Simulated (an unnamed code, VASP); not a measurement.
# CaNb2O5 in VASP and in the unnamed code

File INCAR:

```
PREC = Accurate ; ENCUT = 600
EDIFF = 1E-6 ; ISMEAR = 0
SIGMA = 0.1 ; LREAL = False
LASPH = True ; NELM = 60
ALGO = Normal ; ISIF = 3
LWAVE = False ; LCHARG = False
GGA = PE ; IBRION = 2
NSW = 90 ; EDIFFG = -0.04
```

Contents of KPOINTS:

```
Automatic mesh
0
Gamma
  3 3 4
```

POSCAR

```
CaNb2O5
1.0
    7.3583562900      0.0000000000      0.0000000000
   -3.6791781400      6.3725234700      0.0000000000
    0.0000000000      0.0000000000      4.4281500200
Ca Nb O
1 2 5
Direct
    0.0000000000      0.0000000000      0.0000000000
    0.3333333300      0.6666666700      0.5000000000
    0.6666666700      0.3333333300      0.5000000000
    0.3333333300      0.6666666700      0.9209602200
    0.0000000000      0.5000000000      0.4947068800
    0.5000000000      0.5000000000      0.4947068800
    0.5000000000      0.0000000000      0.4947068800
    0.6666666700      0.3333333300      0.9209602200
```

Input for the unnamed code:

```yaml
crystal:
  lattice:
    - [7.35835629, 0.0, 0.0]
    - [-3.67917814, 6.37252347, 0.0]
    - [0.0, 0.0, 4.42815002]
  atoms:
    - { symbol: Ca, position: [0.0, 0.0, 0.0] }
    - { symbol: Nb, position: [0.33333333, 0.66666667, 0.5] }
    - { symbol: Nb, position: [0.66666667, 0.33333333, 0.5] }
    - { symbol: O, position: [0.33333333, 0.66666667, 0.92096022] }
    - { symbol: O, position: [0.0, 0.5, 0.49470688] }
    - { symbol: O, position: [0.5, 0.5, 0.49470688] }
    - { symbol: O, position: [0.5, 0.0, 0.49470688] }
    - { symbol: O, position: [0.66666667, 0.33333333, 0.92096022] }
basis:
  ecutwfc: 420
kpoints:
  mp_grid: { grid: [3, 3, 4] }
hamiltonian:
  xc: pbe
scf:
  occupations: { method: gaussian, width: 0.1 }
  lower_state_search: "off"
output:
  forces: true
  stress: true
  eigenvalues: true
relax:
  adjacent_minimum: "off"
  f_tol: 0.04
  max_steps: 70
  cell: { stress_tol: 0.4 }
```

Alike in both runs: task relaxation of cell and atoms; functional PBE; k mesh 3 × 3 × 4; occupations gaussian, width 0.1 eV; no spin polarisation.

```csv
,VASP,unnamed code
version,VASP 6.6.1,unnamed code
potentials or method,"VASP PAW PBE potentials, release 64 (Ca_sv, Nb_sv, O), cutoff 600 eV","scalar-relativistic, plane waves, PAW"
valence electrons in the cell,66,66
```

|  | VASP | unnamed code | unnamed code less VASP |
| --- | --- | --- | --- |
| gap on the k mesh at the Fermi level, each at its own relaxed structure (eV) | none | none | - |
| relaxed volume (Å³/atom) | 18.76 | 18.83 | +0.078 |
| relaxed cell length with the largest relative difference (Å) | 6.636 | 6.649 | +0.0132 |

A gap of «none» marks a metal or a gap that the smearing closes.

Noted on VASP's run: the volume moved by over 15 %.

How long it took:

|  | VASP | unnamed code |
| --- | --- | --- |
| wall time | not given | 88 s |
| run on | 1 core | 1 thread |
| processor | Intel Xeon 6975P-C (Granite Rapids) | Arm Neoverse V1 |
| launch command | `mpirun -np 1 vasp_std > vasp.out` | `dft run input.yaml --threads 1 --pin off --max-ram 2560MiB --backend cpu --events-out ev --progress --plain --runs-dir out` |

Each time is that of a single run on a shared host, so it is rough. The unnamed code's time covers its whole relaxation, of 10 steps. The unnamed code was a development build.
